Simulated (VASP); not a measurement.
# Bi in VASP: notebook

Runs on Bi. Level: PBE+D3(BJ). Tasks: single point.

Everything below comes from runs of VASP 6.6.1. Logs are shortened: lines on timing, memory, paths and dates and some standing lists are left out, and cuts for length are marked.

### Step 1. The cell of the first run

The cell holds a slab with vacuum, 2 atoms: a = 4.282 Å, b = 4.282 Å, c = 28.000 Å, α = 90.00°, β = 90.00°, γ = 120.00°.

### Step 2. Single point, PBE+D3(BJ)

INCAR

```
  PREC = Accurate
  ENCUT = 400
  EDIFF = 1E-6
  ISMEAR = 0
  SIGMA = 0.1
  LREAL = False
  LASPH = True
  NELM = 120
  ALGO = Normal
  ISIF = 2
  LWAVE = False
  LCHARG = False
  LDIPOL = True
  IDIPOL = 3
  DIPOL = 0.5 0.5 0.500
  GGA = PE
  IVDW = 12
  NBANDS = 22
  GGA_COMPAT = False
  NELMDL = -8
```

KPOINTS

```
regular mesh
0
Gamma
  6 6 1
```

POSCAR

```
Bi
1.0
    4.2817809379      0.0000000000      0.0000000000
   -2.1408904689      3.7081310656      0.0000000000
    0.0000000000      0.0000000000     28.0000000000
Bi
2
Direct
    0.3333333333      0.6666666667      0.5290714286
    0.6666666667      0.3333333333      0.4709285714
```

Potentials or basis: VASP PAW PBE potentials, release 64 (Bi_d).

Launch:

```sh
$ cat potpaw_PBE.64/Bi_d/POTCAR > POTCAR
$ mpirun -np 1 vasp_std > vasp.out
```

OUTCAR:

```text
PREC = Accurate
   ENCUT = 400
   EDIFF = 1E-6
   ISMEAR = 0
   LREAL = False
   LASPH = True
   NELM = 120
   ISIF = 2
   GGA = PE
   IVDW = 12
   NELMDL = -8
 IVDW          = 12

 ion  position               nearest neighbor table
   1  0.333  0.667  0.529-   2 2.96   2 2.96   2 2.96
   2  0.667  0.333  0.471-   1 2.96   1 2.96   1 2.96

  LATTYP: Found a hexagonal cell.
 ALAT       =     4.2817809379
 C/A-ratio  =     6.5393350118

  Lattice vectors:

 A1 = (   4.2817809379,   0.0000000000,   0.0000000000)
 A2 = (  -2.1408904689,   3.7081310656,   0.0000000000)
 A3 = (   0.0000000000,   0.0000000000,  28.0000000000)

Analysis of symmetry for initial positions (statically):
=====================================================================
 Subroutine PRICEL returns:
 Original cell was already a primitive cell.

 Routine SETGRP: Setting up the symmetry group for a
 hexagonal supercell.

 Subroutine GETGRP returns: Found 12 space group operations
 (whereof 12 operations were pure point group operations)
 out of a pool of 24 trial point group operations.

The static configuration has the point symmetry D_3d.

Analysis of symmetry for dynamics (positions and initial velocities):
=====================================================================
 Subroutine PRICEL returns:
 Original cell was already a primitive cell.

 Routine SETGRP: Setting up the symmetry group for a
 hexagonal supercell.

 Subroutine GETGRP returns: Found 12 space group operations
 (whereof 12 operations were pure point group operations)
 out of a pool of 24 trial point group operations.

The dynamic configuration has the point symmetry D_3d.

 Subroutine INISYM returns: Found 12 space group operations
 (whereof 12 operations are pure point group operations),
 and found     1 'primitive' translations

----------------------------------------------------------------------------------------

                                     Primitive cell

  volume of cell :     444.5673

  direct lattice vectors                    reciprocal lattice vectors
     4.281780938  0.000000000  0.000000000     0.233547679  0.134838815  0.000000000
    -2.140890469  3.708131066  0.000000000     0.000000000  0.269677631  0.000000000
     0.000000000  0.000000000 28.000000000     0.000000000  0.000000000  0.035714286

  length of vectors
     4.281780938  4.281780938 28.000000000     0.269677631  0.269677631  0.035714286

  position of ions in fractional coordinates (direct lattice)
     0.333333333  0.666666667  0.529071429
     0.666666667  0.333333333  0.470928571

  ion indices of the primitive-cell ions
   primitive index   ion index
                 1           1
                 2           2

----------------------------------------------------------------------------------------

 KPOINTS: regular mesh

Automatic generation of k-mesh.
 Grid dimensions read from file:
 generate k-points for:    6    6    1

 Generating k-lattice:

  Cartesian coordinates                     Fractional coordinates (reciprocal lattice)
     0.038924613  0.022473136  0.000000000     0.166666667  0.000000000  0.000000000
     0.000000000  0.044946272  0.000000000     0.000000000  0.166666667  0.000000000
     0.000000000  0.000000000  0.035714286     0.000000000  0.000000000  1.000000000

  Length of vectors
     0.044946272  0.044946272  0.035714286

  Shift w.r.t. Gamma in fractional coordinates (k-lattice)
     0.000000000  0.000000000  0.000000000

 Subroutine IBZKPT returns following result:
 ===========================================

 Found      7 irreducible k-points:

 Following reciprocal coordinates:
            Coordinates               Weight
  0.000000  0.000000  0.000000      1.000000
  0.166667 -0.000000  0.000000      6.000000
  0.333333 -0.000000  0.000000      6.000000
  0.500000 -0.000000  0.000000      3.000000
  0.166667  0.166667  0.000000      6.000000
  0.333333  0.166667  0.000000     12.000000
  0.333333  0.333333  0.000000      2.000000
   k-points           NKPTS =      7   k-points in BZ     NKDIM =      7   number of bands    NBANDS=     22
   number of dos      NEDOS =    301   number of ions     NIONS =      2
   total plane-waves  NPLWV = 150528
   dimension x,y,z NGX =    28 NGY =   28 NGZ =  192
   dimension x,y,z NGXF=    56 NGYF=   56 NGZF=  384
   ions per type =               2
   NGX,Y,Z   is equivalent  to a cutoff of  10.87, 10.87, 11.40 a.u.
   NGXF,Y,Z  is equivalent  to a cutoff of  21.74, 21.74, 22.80 a.u.
 SYSTEM =  unknown system
   PREC   = accura    normal or accurate (medium, high low for compatibility)
   ISTART =      0    job   : 0-new  1-cont  2-samecut
   ICHARG =      2    charge: 1-file 2-atom 10-const
   ISPIN  =      1    spin polarized calculation?
   LNONCOLLINEAR =      F non collinear calculations
   LSORBIT =      F    spin-orbit coupling
   LASPH  =      T    aspherical Exc in radial PAW
   ENCUT  =  400.0 eV  29.40 Ry    5.42 a.u.   6.98  6.98 45.66*2*pi/ulx,y,z
   NELM   =    120;   NELMIN=  2; NELMDL= -8     # of ELM steps
   EDIFF  = 0.1E-05   stopping-criterion for ELM
   LREAL  =      F    real-space projection
   EDIFFG = 0.1E-04   stopping-criterion for IOM
   NSW    =      0    number of steps for IOM
   IBRION =     -1    ionic relax: 0-MD 1-quasi-New 2-CG
   NFREE  =      0    steps in history (QN), initial steepest desc. (CG)
   ISIF   =      2    stress and relaxation
   ISYM   =      2    0-nonsym 1-usesym 2-fastsym
   POTIM  = 0.5000    time-step for ionic-motion
   TEBEG  =    0.0;   TEEND  =   0.0 temperature during run
   PSTRESS=    0.0 pullay stress
   NELECT =      30.0000    total number of electrons
   NUPDOWN=      -1.0000    fix difference up-down
   EMIN   =  10.00;   EMAX   =-10.00  energy-range for DOS
   EFERMI =   0.00;   METHOD = LEGACY
   ISMEAR =     0;   SIGMA  =   0.10  broadening in eV -4-tet -1-fermi 0-gaus
   EFERMI_NEDOS =   21; number of points for ismear=-14 and -15
   IALGO  =     38    algorithm
   IMIX   =      4    mixing-type and parameters
     AMIX     =   0.40;   BMIX     =  1.00
     AMIX_MAG =   1.60;   BMIX_MAG =  1.00
  volume/ion in A,a.u.               =     222.28      1500.04
  Fermi-wavevector in a.u.,A,eV,Ry     =   0.666504  1.259510  6.044082  0.444228
  Thomas-Fermi vector in A             =   1.740826
   LORBIT       =      0    0 simple, 1 ext, 2 COOP (PROOUT), +10 PAW based schemes
   GGA     = PE    functional components
   LHFCALC =     F    Hartree Fock is set to
   AEXX    =    0.0000 exact exchange contribution
   IVDW    =    12    specifies the selected vdW correction
   LEPSILON=     F    determine dielectric tensor
   LRPA    =     F    only Hartree local field effects (RPA)
 non-spin polarized calculation
 Gauss-broadening in eV      SIGMA  =   0.10
  energy-cutoff  :      400.00
  volume of cell :      444.57
 maximum number of plane-waves:      8106
 NGX is ok and might be reduce to    28

 dipolmoment           0.000000      0.000000     -0.000000 electrons x Angstroem

 number of electron      29.9999989 magnetization

 dipolmoment           0.000000      0.000000      0.000000 electrons x Angstroem

 Free energy of the ion-electron system (eV)
  ---------------------------------------------------
  ext. energy  EPLUGINS =         0.00000000
  ---------------------------------------------------
  free energy    TOTEN  =        -7.46209918 eV

  energy without entropy =       -7.46209881  energy(sigma->0) =       -7.46209899

 E-fermi :  -2.3987     XC(G=0):  -1.9884

 val. band max:       -2.7106786932   @ k =   0.0000   0.0000   0.0000
 cond. band min:      -2.0975291692   @ k =   0.0000   0.0000   0.0000
 fundamental gap:      0.6131495240
 Fermi energy:        -2.3987139516

 k-point     1 :       0.0000    0.0000    0.0000
  band No.  band energies     occupation
      1     -25.2577      2.00000
      2     -25.2577      2.00000
      3     -25.0963      2.00000
      4     -25.0963      2.00000
      5     -25.0612      2.00000
      6     -24.8655      2.00000
      7     -24.8655      2.00000
      8     -24.8520      2.00000
      9     -24.7320      2.00000
     10     -24.7320      2.00000
     11     -15.3001      2.00000
     12     -10.8014      2.00000
     13      -3.2196      2.00000
     14      -2.7107      1.99999
     15      -2.7107      1.99999
     16      -2.0975      0.00002
     17       0.0839      0.00000
     18       0.0839      0.00000
     19       1.2379      0.00000
     20       1.3350      0.00000
     21       1.7612      0.00000
     22       2.0856      0.00000

 k-point     2 :       0.1667   -0.0000    0.0000
  band No.  band energies     occupation
      1     -25.2535      2.00000
      2     -25.2306      2.00000
      3     -25.0956      2.00000
      4     -25.0779      2.00000
      5     -25.0493      2.00000
      6     -24.8783      2.00000
      7     -24.8718      2.00000
      8     -24.8562      2.00000
      9     -24.7672      2.00000
     10     -24.7341      2.00000
     11     -15.0338      2.00000
     12     -10.9357      2.00000
     13      -4.4900      2.00000
     14      -3.2366      2.00000
     15      -3.1843      2.00000
     16      -1.2933      0.00000
     17       0.0005      0.00000
     18       0.5539      0.00000
     19       1.5516      0.00000
     20       1.7160      0.00000
     21       2.0868      0.00000
     22       2.3860      0.00000

 k-point     3 :       0.3333   -0.0000    0.0000
  band No.  band energies     occupation
      1     -25.2446      2.00000
      2     -25.1580      2.00000
      3     -25.0990      2.00000
      4     -25.0300      2.00000
      5     -25.0086      2.00000
      6     -24.9151      2.00000
      7     -24.9063      2.00000
      8     -24.8747      2.00000
      9     -24.8362      2.00000
     10     -24.7383      2.00000
     11     -14.3039      2.00000
     12     -11.5214      2.00000
     13      -5.6186      2.00000
     14      -3.9514      2.00000
     15      -3.6839      2.00000
     16      -1.5533      0.00000
     17       0.2603      0.00000
     18       0.9128      0.00000
     19       2.2241      0.00000
     20       2.4400      0.00000
     21       2.9194      0.00000
     22       3.2313      0.00000

 k-point     4 :       0.5000   -0.0000    0.0000
  band No.  band energies     occupation
      1     -25.2401      2.00000
      2     -25.1108      2.00000
      3     -25.0829      2.00000
      4     -24.9725      2.00000
      5     -24.9692      2.00000
      6     -24.9672      2.00000
      7     -24.9431      2.00000
      8     -24.9390      2.00000
      9     -24.8436      2.00000
     10     -24.7403      2.00000
     11     -13.6439      2.00000
     12     -12.1837      2.00000
     13      -5.7782      2.00000
     14      -4.2299      2.00000
     15      -4.2269      2.00000
     16      -1.2239      0.00000
     17      -0.1333      0.00000
     18       0.9342      0.00000
     19       2.3612      0.00000
     20       3.4153      0.00000
     21       3.6910      0.00000
     22       3.9727      0.00000

 k-point     5 :       0.1667    0.1667    0.0000
  band No.  band energies     occupation
      1     -25.2471      2.00000
      2     -25.1795      2.00000
      3     -25.0847      2.00000
      4     -25.0678      2.00000
      5     -25.0122      2.00000
      6     -24.9133      2.00000
      7     -24.8738      2.00000
      8     -24.8714      2.00000
      9     -24.8228      2.00000
     10     -24.7391      2.00000
     11     -14.5290      2.00000
     12     -11.3045      2.00000
     13      -5.2043      2.00000
     14      -4.5338      2.00000
     15      -3.2789      2.00000
     16      -0.6805      0.00000
     17      -0.1725      0.00000
     18       0.7481      0.00000
     19       2.0819      0.00000
     20       2.2396      0.00000
     21       2.6477      0.00000
     22       2.9679      0.00000

 k-point     6 :       0.3333    0.1667    0.0000
  band No.  band energies     occupation
      1     -25.2403      2.00000
      2     -25.0986      2.00000
      3     -25.0805      2.00000
      4     -25.0282      2.00000
      5     -24.9703      2.00000
      6     -24.9537      2.00000
      7     -24.9387      2.00000
      8     -24.8982      2.00000
      9     -24.8552      2.00000
     10     -24.7452      2.00000
     11     -13.6897      2.00000
     12     -12.0930      2.00000
     13      -5.7100      2.00000
     14      -4.9272      2.00000
     15      -3.9777      2.00000
     16      -0.5511      0.00000
     17      -0.0116      0.00000
     18       0.5482      0.00000
     19       2.8388      0.00000
     20       3.1416      0.00000
     21       3.6850      0.00000
     22       3.9854      0.00000

 k-point     7 :       0.3333    0.3333    0.0000
  band No.  band energies     occupation
      1     -25.2380      2.00000
      2     -25.0388      2.00000
      3     -25.0292      2.00000
      4     -25.0292      2.00000
      5     -25.0165      2.00000
      6     -25.0165      2.00000
      7     -24.9133      2.00000
      8     -24.8875      2.00000
      9     -24.8875      2.00000
     10     -24.7514      2.00000
     11     -12.8722      2.00000
     12     -12.8722      2.00000
     13      -6.0501      2.00000
     14      -4.5892      2.00000
     15      -4.5892      2.00000
     16      -1.0255      0.00000
     17       0.7471      0.00000
     18       0.7471      0.00000
     19       3.6197      0.00000
     20       4.0722      0.00000
     21       4.0722      0.00000
     22       4.7199      0.00000

------------------------ aborting loop because EDIFF is reached ----------------------------------------

 vacuum level on the upper side and lower side of the slab       (xc-potential included)        -0.006        -0.006

 Edisp (eV)   -0.45318

 E8    (eV) :    -0.2393

  FORCE on cell =-STRESS in cart. coord.  units (eV):
  Direction    XX          YY          ZZ          XY          YZ          ZX
  --------------------------------------------------------------------------------------
  -------------------------------------------------------------------------------------
  Total       0.93942     0.93942     1.54867     0.00000     0.00000     0.00000
  in kB       3.38559     3.38559     5.58126     0.00000     0.00000     0.00000
  external pressure =        4.12 kB  Pullay stress =        0.00 kB

 VOLUME and BASIS-vectors are now :
 -----------------------------------------------------------------------------
  energy-cutoff  :      400.00
  volume of cell :      444.57
      direct lattice vectors                 reciprocal lattice vectors
     4.281780938  0.000000000  0.000000000     0.233547679  0.134838815  0.000000000
    -2.140890469  3.708131066  0.000000000     0.000000000  0.269677631  0.000000000
     0.000000000  0.000000000 28.000000000     0.000000000  0.000000000  0.035714286

 POSITION                                       TOTAL-FORCE (eV/Angst)
 -----------------------------------------------------------------------------------
     -0.00000      2.47209     14.81400         0.000000      0.000000      0.984230
      2.14089      1.23604     13.18600        -0.000000      0.000000     -0.984230
 -----------------------------------------------------------------------------------
    total drift:                                0.000000      0.000000      0.000000

  FREE ENERGIE OF THE ION-ELECTRON SYSTEM (eV)
  ---------------------------------------------------
  free  energy   TOTEN  =        -7.9152798557 eV

  energy  without entropy=       -7.9152794896  energy(sigma->0) =       -7.91527967

 vacuum level on the upper side and lower side of the slab         1.650         1.650
```

It took 74 s on 1 thread of Intel Xeon 8481C, shared host; peak memory 0.38 GiB.

Results:

| Item | Value |
| --- | --- |
| Free energy | -7.9153 eV |
| Largest force | 0.984 eV/Å |
| Band gap on the k mesh | 0.61 eV |
| Dispersion energy per atom | -0.227 eV |

Forces in eV/Å, atoms in the order of the input:
```
Bi   0.000  0.000  0.984
Bi   0.000  0.000 -0.984
```

Caveat: spin-orbit coupling is left out, which moves the levels of the heavy elements.

(Continued in part 2 of 2.)
